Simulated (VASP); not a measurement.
# PbSe (Fm-3m) in VASP: further runs

PbSe is run at these levels: PBEsol; tasks: single point.

Everything below comes from runs of VASP 6.6.1. Logs are shortened: lines on timing, memory, paths and dates and some standing lists are left out, and cuts for length are marked.

**1. The cell of the first run**

The structure is cubic, space group Fm-3m (No. 225). Conventional cell: a = 6.102 Å, b = 6.102 Å, c = 6.102 Å, α = 90.00°, β = 90.00°, γ = 90.00°. Pb (site symmetry m-3m) has 6 Se at 3.05 Å within 4.0 Å. Se (site symmetry m-3m) has 6 Pb at 3.05 Å within 4.0 Å.

**2. Single point, PBEsol, non-collinear spin, zero start, spin-orbit coupling**

Input file INCAR:

```
SYSTEM = PbSe
PREC = Accurate
ENCUT = 500
EDIFF = 1E-6
ISMEAR = -1
SIGMA = 0.01
LREAL = .FALSE.
LASPH = .TRUE.
NELM = 200
ALGO = Normal
ISIF = 2
LWAVE = .FALSE.
LCHARG = .TRUE.
LNONCOLLINEAR = .TRUE.
MAGMOM = 0 0 0 0 0 0
LORBIT = 11
LSORBIT = .TRUE.
GGA_COMPAT = .FALSE.
LORBMOM = .TRUE.
GGA = PS
LVHAR = .TRUE.
NBANDS = 32
```

Input file KPOINTS:

```
regular mesh
0
G
  10 10 10
  0 0 0
```

Input file POSCAR:

```
PbSe
1.0
    3.0510908760      3.0510908760      0.0000000000
   -3.0510908760      3.0510908760      0.0000000000
    0.0000000000      3.0510908760      3.0510908760
Pb Se
1 1
Direct
    0.0000000000      0.0000000000      0.0000000000
    0.5000000000      0.5000000000      0.0000000000
```

Potentials or basis: VASP PAW PBE potentials, release 64 (Pb_d, Se).

Run with:

```console
cat potpaw_PBE.64/Pb_d/POTCAR potpaw_PBE.64/Se/POTCAR > POTCAR
mpirun -np 1 vasp_ncl > vasp.out
```

OUTCAR:

```text
SYSTEM = PbSe
   PREC = Accurate
   ENCUT = 500
   EDIFF = 1E-6
   ISMEAR = -1
   LREAL = .FALSE.
   LASPH = .TRUE.
   NELM = 200
   ISIF = 2
   LNONCOLLINEAR = .TRUE.
   LORBIT = 11
   LSORBIT = .TRUE.
   GGA = PS

 ion  position               nearest neighbor table
   1  0.000  0.000  0.000-   2 3.05   2 3.05   2 3.05   2 3.05   2 3.05   2 3.05
   2  0.500  0.500  0.000-   1 3.05   1 3.05   1 3.05   1 3.05   1 3.05   1 3.05

  LATTYP: Found a face centered cubic cell.
 ALAT       =     6.1021817520

  Lattice vectors:

 A1 = (   0.0000000000,   3.0510908760,   3.0510908760)
 A2 = (   3.0510908760,   0.0000000000,   3.0510908760)
 A3 = (   3.0510908760,   3.0510908760,   0.0000000000)

Analysis of symmetry for initial positions (statically):
=====================================================================
 Subroutine PRICEL returns:
 Original cell was already a primitive cell.

 Routine SETGRP: Setting up the symmetry group for a
 face centered cubic supercell.

 Subroutine GETGRP returns: Found 48 space group operations
 (whereof 48 operations were pure point group operations)
 out of a pool of 48 trial point group operations.

The static configuration has the point symmetry O_h .

Analysis of symmetry for dynamics (positions and initial velocities):
=====================================================================
 Subroutine PRICEL returns:
 Original cell was already a primitive cell.

 Routine SETGRP: Setting up the symmetry group for a
 face centered cubic supercell.

 Subroutine GETGRP returns: Found 48 space group operations
 (whereof 48 operations were pure point group operations)
 out of a pool of 48 trial point group operations.

The dynamic configuration has the point symmetry O_h .

Analysis of structural, dynamic, and magnetic symmetry:
=====================================================================
 Subroutine PRICEL returns:
 Original cell was already a primitive cell.

 Routine SETGRP: Setting up the symmetry group for a
 face centered cubic supercell.

 Subroutine GETGRP returns: Found 48 space group operations
 (whereof 48 operations were pure point group operations)
 out of a pool of 48 trial point group operations.

The overall configuration has the point symmetry O_h .

 Subroutine INISYM returns: Found 48 space group operations
 (whereof 48 operations are pure point group operations),
 and found     1 'primitive' translations

----------------------------------------------------------------------------------------

                                     Primitive cell

  volume of cell :      56.8062

  direct lattice vectors                    reciprocal lattice vectors
     3.051090876  3.051090876  0.000000000     0.163875814  0.163875814 -0.163875814
    -3.051090876  3.051090876  0.000000000    -0.163875814  0.163875814 -0.163875814
     0.000000000  3.051090876  3.051090876     0.000000000  0.000000000  0.327751627

  length of vectors
     4.314894097  4.314894097  4.314894097     0.283841235  0.283841235  0.327751627

  position of ions in fractional coordinates (direct lattice)
     0.000000000  0.000000000  0.000000000
     0.500000000  0.500000000  0.000000000

  ion indices of the primitive-cell ions
   primitive index   ion index
                 1           1
                 2           2

----------------------------------------------------------------------------------------

 KPOINTS: regular mesh

Automatic generation of k-mesh.
 Grid dimensions read from file:
 generate k-points for:   10   10   10

 Generating k-lattice:

  Cartesian coordinates                     Fractional coordinates (reciprocal lattice)
     0.016387581  0.016387581 -0.016387581     0.100000000  0.000000000  0.000000000
    -0.016387581  0.016387581 -0.016387581     0.000000000  0.100000000  0.000000000
     0.000000000  0.000000000  0.032775163     0.000000000  0.000000000  0.100000000

[... 95 lines left out ...]

 number of electron      20.0000003 magnetization      -0.0000000     -0.0000000      0.0000000

 Free energy of the ion-electron system (eV)
  ---------------------------------------------------
  ext. energy  EPLUGINS =         0.00000000
  ---------------------------------------------------
  free energy    TOTEN  =        -9.34654237 eV

  energy without entropy =       -9.34654230  energy(sigma->0) =       -9.34654234

 E-fermi :   4.9252     XC(G=0):  -9.7601

 val. band max:        4.8242479059   @ k =   0.5000   0.0000   0.0000
 cond. band min:       5.0262458873   @ k =   0.5000   0.0000   0.0000
 fundamental gap:      0.2019979814
 Fermi energy:         4.9252456998

 k-point     1 :       0.0000    0.0000    0.0000
  band No.  band energies     occupation
      1     -13.1913      1.00000
      2     -13.1913      1.00000
      3     -13.1913      1.00000
      4     -13.1913      1.00000
      5     -10.6431      1.00000
      6     -10.6431      1.00000
[... 829 lines left out ...]
     31      14.7290      0.00000
     32      14.7290      0.00000

 [... further k-points ...]

------------------------ aborting loop because EDIFF is reached ----------------------------------------

  FORCE on cell =-STRESS in cart. coord.  units (eV):
  Direction    XX          YY          ZZ          XY          YZ          ZX
  --------------------------------------------------------------------------------------
  -------------------------------------------------------------------------------------
  Total       -0.1006638     -0.1006638     -0.1006638      0.0000000      0.0000000     -0.0000000
  in kB       -2.8391497     -2.8391497     -2.8391497      0.0000000      0.0000000     -0.0000000
  external PRESSURE =      -2.8391497 kB  Pullay stress =       0.0000000 kB

 VOLUME and BASIS-vectors are now :
 -----------------------------------------------------------------------------
  energy-cutoff  :      500.00
  volume of cell :       56.81
      direct lattice vectors                 reciprocal lattice vectors
     3.051090876  3.051090876  0.000000000     0.163875814  0.163875814 -0.163875814
    -3.051090876  3.051090876  0.000000000    -0.163875814  0.163875814 -0.163875814
     0.000000000  3.051090876  3.051090876     0.000000000  0.000000000  0.327751627

 POSITION                                       TOTAL-FORCE (eV/Angst)
 -----------------------------------------------------------------------------------
      0.00000      0.00000      0.00000        -0.000000      0.000000      0.000000
      0.00000      3.05109      0.00000         0.000000     -0.000000      0.000000
 -----------------------------------------------------------------------------------
    total drift:                                0.000000     -0.000000     -0.000000

  FREE ENERGIE OF THE ION-ELECTRON SYSTEM (eV)
  ---------------------------------------------------
  free  energy   TOTEN  =        -9.3465423750 eV

  energy  without entropy=       -9.3465423020  energy(sigma->0) =       -9.34654234

 orbital moment (x)

 # of ion     p       d       tot
 ----------------------------------------
  1         0.000  -0.000  -0.000
  2        -0.000   0.000   0.000
 ----------------------------------------
            0.000  -0.000  -0.000

 orbital moment (y)

 # of ion     p       d       tot
 ----------------------------------------
  1         0.000   0.000   0.000
  2         0.000   0.000   0.000
 ----------------------------------------
            0.000   0.000   0.000

 orbital moment (z)

 # of ion     p       d       tot
 ----------------------------------------
  1         0.000   0.000   0.000
  2         0.000   0.000   0.000
 ----------------------------------------
            0.000   0.000   0.000

 Spin-Orbit-Coupling matrix elements

 Ion:    1  E_soc:     -0.8543029
 l=   1
     0.0000000    -0.0751638    -0.0751638
    -0.0751638     0.0000000    -0.0751638
    -0.0751638    -0.0751638     0.0000000
 l=   2
     0.0000000    -0.0135020     0.0000000    -0.0135020    -0.0537180
    -0.0135020     0.0000000    -0.0402885    -0.0135020    -0.0134295
     0.0000000    -0.0402885     0.0000000    -0.0402885     0.0000000
    -0.0135020    -0.0135020    -0.0402885     0.0000000    -0.0134295
    -0.0537180    -0.0134295     0.0000000    -0.0134295     0.0000000
 l=   3
     0.0000000     0.0000000     0.0000000     0.0000000     0.0000000     0.0000000     0.0000000
     0.0000000     0.0000000     0.0000000     0.0000000     0.0000000     0.0000000     0.0000000
     0.0000000     0.0000000     0.0000000     0.0000000     0.0000000     0.0000000     0.0000000
     0.0000000     0.0000000     0.0000000     0.0000000     0.0000000     0.0000000     0.0000000
     0.0000000     0.0000000     0.0000000     0.0000000     0.0000000     0.0000000     0.0000000
     0.0000000     0.0000000     0.0000000     0.0000000     0.0000000     0.0000000     0.0000000
     0.0000000     0.0000000     0.0000000     0.0000000     0.0000000     0.0000000     0.0000000

 Ion:    2  E_soc:     -0.0496966
 l=   1
     0.0000000    -0.0083004    -0.0083004
    -0.0083004     0.0000000    -0.0083004
    -0.0083004    -0.0083004     0.0000000
 l=   2
     0.0000000    -0.0000022     0.0000000    -0.0000022     0.0000199
    -0.0000022     0.0000000     0.0000149    -0.0000022     0.0000050
     0.0000000     0.0000149     0.0000000     0.0000149     0.0000000
    -0.0000022    -0.0000022     0.0000149     0.0000000     0.0000050
     0.0000199     0.0000050     0.0000000     0.0000050     0.0000000
 l=   3
     0.0000000     0.0000000     0.0000000     0.0000000     0.0000000     0.0000000     0.0000000
     0.0000000     0.0000000     0.0000000     0.0000000     0.0000000     0.0000000     0.0000000
     0.0000000     0.0000000     0.0000000     0.0000000     0.0000000     0.0000000     0.0000000
     0.0000000     0.0000000     0.0000000     0.0000000     0.0000000     0.0000000     0.0000000
     0.0000000     0.0000000     0.0000000     0.0000000     0.0000000     0.0000000     0.0000000
     0.0000000     0.0000000     0.0000000     0.0000000     0.0000000     0.0000000     0.0000000
     0.0000000     0.0000000     0.0000000     0.0000000     0.0000000     0.0000000     0.0000000

 total charge

# of ion       s       p       d       tot
------------------------------------------
    1        1.452   0.572   9.840  11.864
    2        1.473   2.302   0.019   3.794
--------------------------------------------------
tot          2.925   2.874   9.859  15.658

 magnetization (x)

# of ion       s       p       d       tot
------------------------------------------
    1       -0.000  -0.000   0.000  -0.000
    2       -0.000   0.000   0.000  -0.000
--------------------------------------------------
tot         -0.000  -0.000   0.000  -0.000

 magnetization (y)

# of ion       s       p       d       tot
------------------------------------------
    1        0.000  -0.000  -0.000   0.000
    2       -0.000  -0.000   0.000  -0.000
--------------------------------------------------
tot          0.000  -0.000  -0.000   0.000

 magnetization (z)

# of ion       s       p       d       tot
------------------------------------------
    1        0.000  -0.000   0.000   0.000
    2        0.000   0.000   0.000   0.000
--------------------------------------------------
tot          0.000  -0.000   0.000   0.000
```

Wall time 2.2 min (1 thread of Oxide Virtual Turin-like, shared host); peak memory 0.33 GiB.

What came out:

```yaml
Free_energy: -9.3465 eV
Pressure: -0.3 GPa
Net_moment: 0.00 μB per cell
Valence_electrons_inside_the_program's_atomic_spheres: Pb 11.86; Se 3.79
```

Moments on the atoms (μB; x, y, z):
```
Pb  0.00 0.00 0.00
Se  0.00 0.00 0.00
```

Caveat: the PAW data sets were made with another functional, which shifts forces and pressure a little.

**3. Single point, PBEsol, non-collinear spin, zero start, spin-orbit coupling**

Input file INCAR:

```
ALGO = Normal
EDIFF = 1E-6
ENCUT = 500
GGA = PS
GGA_COMPAT = F
ISIF = 2
ISMEAR = -1
LASPH = T
LCHARG = F
LORBIT = 11
LORBMOM = T
LREAL = F
LSORBIT = T
LWAVE = F
MAGMOM = 0 0 0 0 0 0
NBANDS = 32
NELM = 200
PREC = Accurate
SIGMA = 0.01
```

Input file KPOINTS:

```
k-points
0
Gamma
  10 10 10
```

POSCAR is that of step 2.

Potentials or basis: VASP PAW PBE potentials, release 64 (Pb_d, Se).

Run with:

```console
cat potpaw_PBE.64/Pb_d/POTCAR potpaw_PBE.64/Se/POTCAR > POTCAR
mpirun -np 1 vasp_ncl > vasp.out
```

Wall time 2.5 min (1 thread of Oxide Virtual Turin-like, shared host); peak memory 0.33 GiB.

The run converged. Its results:

```
Free energy                                           : -9.3465 eV
Pressure                                              : -0.3 GPa
Net moment                                            : 0.00 μB per cell
Valence electrons inside the program's atomic spheres : Pb 11.86; Se 3.79
```

Moments on the atoms (μB; x, y, z):
```
Pb  0.00 0.00 0.00
Se  0.00 0.00 0.00
```

Caveat: the PAW data sets were made with another functional, which shifts forces and pressure a little.

**4. Single point, PBEsol, non-collinear spin, zero start, spin-orbit coupling**

This run uses another cell than the first one, of 29.59 Å³/atom.

Input file INCAR:

```
ALGO     = Normal         # electronic algorithm
EDIFF    = 1E-6           # SCF threshold, eV
ENCUT    = 500            # plane-wave cutoff, eV
GGA      = PS             # functional
GGA_COMPAT= False        
ISIF     = 2              # what is computed and relaxed
ISMEAR   = -1             # smearing method
LASPH    = True           # aspherical terms in the spheres
LCHARG   = False          # write CHGCAR
LORBIT   = 11             # projections on sites
LORBMOM  = True         
LREAL    = False          # projectors in reciprocal space
LSORBIT  = True           # spin-orbit coupling
LWAVE    = False          # write WAVECAR
MAGMOM   = 0 0 0 0 0 0    # initial moments
NBANDS   = 32             # bands
NELM     = 200            # most SCF steps
PREC     = Accurate       # precision mode
SIGMA    = 0.01           # smearing width, eV
```

KPOINTS is that of step 3.

Input file POSCAR:

```
PbSe
1.0
    3.0931861461      3.0931861461      0.0000000000
   -3.0931861461      3.0931861461      0.0000000000
    0.0000000000      3.0931861461      3.0931861461
Pb Se
1 1
Direct
    0.0000000000      0.0000000000      0.0000000000
    0.5000000000      0.5000000000      0.0000000000
```

Potentials or basis: VASP PAW PBE potentials, release 64 (Pb_d, Se).

Run with:

```console
cat potpaw_PBE.64/Pb_d/POTCAR potpaw_PBE.64/Se/POTCAR > POTCAR
mpirun -np 1 vasp_ncl > vasp.out
```

OUTCAR:

```text
EDIFF = 1E-6
   ENCUT = 500
   GGA = PS
   ISIF = 2
   ISMEAR = -1
   LASPH = True
   LORBIT = 11
   LREAL = False
   LSORBIT = True
   NELM = 200
   PREC = Accurate

 ion  position               nearest neighbor table
   1  0.000  0.000  0.000-   2 3.09   2 3.09   2 3.09   2 3.09   2 3.09   2 3.09
   2  0.500  0.500  0.000-   1 3.09   1 3.09   1 3.09   1 3.09   1 3.09   1 3.09

  LATTYP: Found a face centered cubic cell.
 ALAT       =     6.1863722922

  Lattice vectors:

 A1 = (   0.0000000000,   3.0931861461,   3.0931861461)
 A2 = (   3.0931861461,   0.0000000000,   3.0931861461)
 A3 = (   3.0931861461,   3.0931861461,   0.0000000000)

Analysis of symmetry for initial positions (statically):
=====================================================================
 Subroutine PRICEL returns:
 Original cell was already a primitive cell.

 Routine SETGRP: Setting up the symmetry group for a
 face centered cubic supercell.

 Subroutine GETGRP returns: Found 48 space group operations
 (whereof 48 operations were pure point group operations)
 out of a pool of 48 trial point group operations.
[... 1105 lines left out ...]
     0.0000000     0.0000000     0.0000000     0.0000000     0.0000000     0.0000000     0.0000000
     0.0000000     0.0000000     0.0000000     0.0000000     0.0000000     0.0000000     0.0000000
     0.0000000     0.0000000     0.0000000     0.0000000     0.0000000     0.0000000     0.0000000
     0.0000000     0.0000000     0.0000000     0.0000000     0.0000000     0.0000000     0.0000000
     0.0000000     0.0000000     0.0000000     0.0000000     0.0000000     0.0000000     0.0000000

 Ion:    2  E_soc:     -0.0500992
 l=   1
     0.0000000    -0.0083652    -0.0083652
    -0.0083652     0.0000000    -0.0083652
    -0.0083652    -0.0083652     0.0000000
 l=   2
     0.0000000    -0.0000019     0.0000000    -0.0000019     0.0000173
    -0.0000019     0.0000000     0.0000130    -0.0000019     0.0000043
     0.0000000     0.0000130     0.0000000     0.0000130     0.0000000
    -0.0000019    -0.0000019     0.0000130     0.0000000     0.0000043
     0.0000173     0.0000043     0.0000000     0.0000043     0.0000000
 l=   3
     0.0000000     0.0000000     0.0000000     0.0000000     0.0000000     0.0000000     0.0000000
     0.0000000     0.0000000     0.0000000     0.0000000     0.0000000     0.0000000     0.0000000
     0.0000000     0.0000000     0.0000000     0.0000000     0.0000000     0.0000000     0.0000000
     0.0000000     0.0000000     0.0000000     0.0000000     0.0000000     0.0000000     0.0000000
     0.0000000     0.0000000     0.0000000     0.0000000     0.0000000     0.0000000     0.0000000
     0.0000000     0.0000000     0.0000000     0.0000000     0.0000000     0.0000000     0.0000000
     0.0000000     0.0000000     0.0000000     0.0000000     0.0000000     0.0000000     0.0000000

 total charge

# of ion       s       p       d       tot
------------------------------------------
    1        1.453   0.549   9.837  11.839
    2        1.472   2.290   0.016   3.779
--------------------------------------------------
tot          2.925   2.840   9.853  15.617

 magnetization (x)

# of ion       s       p       d       tot
------------------------------------------
    1        0.000   0.000  -0.000   0.000
    2        0.000   0.000   0.000   0.000
--------------------------------------------------
tot          0.000   0.000  -0.000   0.000

 magnetization (y)

# of ion       s       p       d       tot
------------------------------------------
    1        0.000   0.000   0.000   0.000
    2       -0.000   0.000  -0.000  -0.000
--------------------------------------------------
tot         -0.000   0.000  -0.000  -0.000

 magnetization (z)

# of ion       s       p       d       tot
------------------------------------------
    1        0.000   0.000  -0.000   0.000
    2       -0.000   0.000   0.000  -0.000
--------------------------------------------------
tot          0.000   0.000   0.000   0.000
```

Run time: 2.4 min. Hardware: 1 thread of Oxide Virtual Turin-like, shared host; peak memory 0.34 GiB.

Results:

```
Free energy                                           : -9.3280 eV
Pressure                                              : -2.2 GPa
Net moment                                            : 0.00 μB per cell
Valence electrons inside the program's atomic spheres : Pb 11.84; Se 3.78
```

Moments on the atoms (μB; x, y, z):
```
Pb  0.00 0.00 0.00
Se  0.00 0.00 0.00
```

Caveat: the PAW data sets were made with another functional, which shifts forces and pressure a little.
